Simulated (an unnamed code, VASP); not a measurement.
# One calculation of Mn, two programs

```
CELL_PARAMETERS angstrom
2.47889 0.00000 0.00000
-1.23944 2.14678 0.00000
0.00000 0.00000 4.02584
ATOMIC_POSITIONS crystal
Mn 0.33333 0.66667 0.25000
Mn 0.66667 0.33333 0.75000
```

Alike in both runs: task relaxation of cell and atoms; functional PBE; k mesh 18 × 18 × 10; occupations gaussian, width 0.1 eV; no spin polarisation.

```csv
,VASP,unnamed code
version,VASP 6.6.1,unnamed code
potentials or method,"VASP PAW PBE potentials, release 64 (Mn_pv)","scalar-relativistic, plane waves, PAW"
plane-wave cutoff (eV),600,420
valence electrons in the cell,26,30
```

|  | VASP | unnamed code | unnamed code less VASP |
| --- | --- | --- | --- |
| gap on the k mesh at the Fermi level, each at its own relaxed structure (eV) | none | none | - |
| relaxed volume (Å³/atom) | 10.70 | 10.71 | +0.006 |
| relaxed length of the cell vector where the two differ most in proportion (Å) | 4.014 | 4.016 | +0.0025 |

A gap of «none» marks a metal or a gap that the smearing closes. VASP's potentials hold 26 valence electrons a cell and the unnamed code's 30, so a difference there can come from the potentials and not from the codes.

Cost of the runs:

|  | VASP | unnamed code |
| --- | --- | --- |
| wall time | not given | 20 s |
| run on | 1 core | 1 thread |
| processor | virtual AMD Turin | Intel Xeon at 2.7 GHz |
| launch command | `mpirun -np 1 vasp_std > vasp.out` | `dft run input.yaml --threads 1 --pin off --max-ram 2560MiB --backend cpu --events-out ev --progress --plain --runs-dir out` |

Each run was timed once on a shared host, so it is rough. The unnamed code's time covers its whole relaxation, of 4 steps. The unnamed code was a development build.
